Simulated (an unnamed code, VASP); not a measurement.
**One calculation of MoS2, two programs**

```
CELL_PARAMETERS angstrom
3.16900 0.00000 0.00000
-1.58450 2.74443 0.00000
0.00000 0.00000 12.32400
ATOMIC_POSITIONS crystal
Mo 0.66667 0.33333 0.75000
Mo 0.33333 0.66667 0.25000
S 0.66667 0.33333 0.37700
S 0.33333 0.66667 0.87700
S 0.66667 0.33333 0.12300
S 0.33333 0.66667 0.62300
```

Alike in both runs: task relaxation of cell and atoms; functional BLYP; k mesh 10 × 10 × 3; occupations fermi-dirac, width 0.05 eV; no spin polarisation.

|  | VASP | unnamed code |
| --- | --- | --- |
| version | VASP 6.6.1 | unnamed code |
| potentials or method | VASP PAW PBE potentials, release 64 (Mo_sv, S) | unnamed-code PAW |
| plane-wave cutoff (eV) | 600 | 420 |
| valence electrons in the cell | 52 | 52 |

The unnamed code gave:

```
relaxed volume (Å³/atom)                                                      : 29.45
relaxed length of the cell vector where the two differ most in proportion (Å) : 19.170
```

**Question.** Estimate VASP's values.

**Answer.** Relaxed volume (Å³/atom): 24.00; relaxed length of the cell vector where the two differ most in proportion (Å): 15.607.

VASP's potentials were made for PBE, not for BLYP. One of these differences is far larger than is usual between the two programs; its cause wasn't traced.

Noted on VASP's run: the volume moved by over 15 %. Noted on the unnamed code's run: the volume moved by over 15 %; odd divisions of the mesh miss points on the zone boundary, where band edges often lie, so the gap on the mesh can be too wide; the plane-wave basis is chosen anew once the cell has moved, so the energies of steps on either side of that aren't comparable.

Run times:

- unnamed code: 5.5 min of wall time on 2 threads of an Intel Xeon at 2.5 GHz (Skylake/Cascade Lake), started by `dft run input.yaml --threads 2 --pin off --max-ram 5632MiB --backend cpu --events-out ev --progress --plain --runs-dir out`.

Each time is that of a single run on a host shared with other jobs, which can slow it. The unnamed code's time covers its whole relaxation, of 28 steps. The unnamed code was a development build.
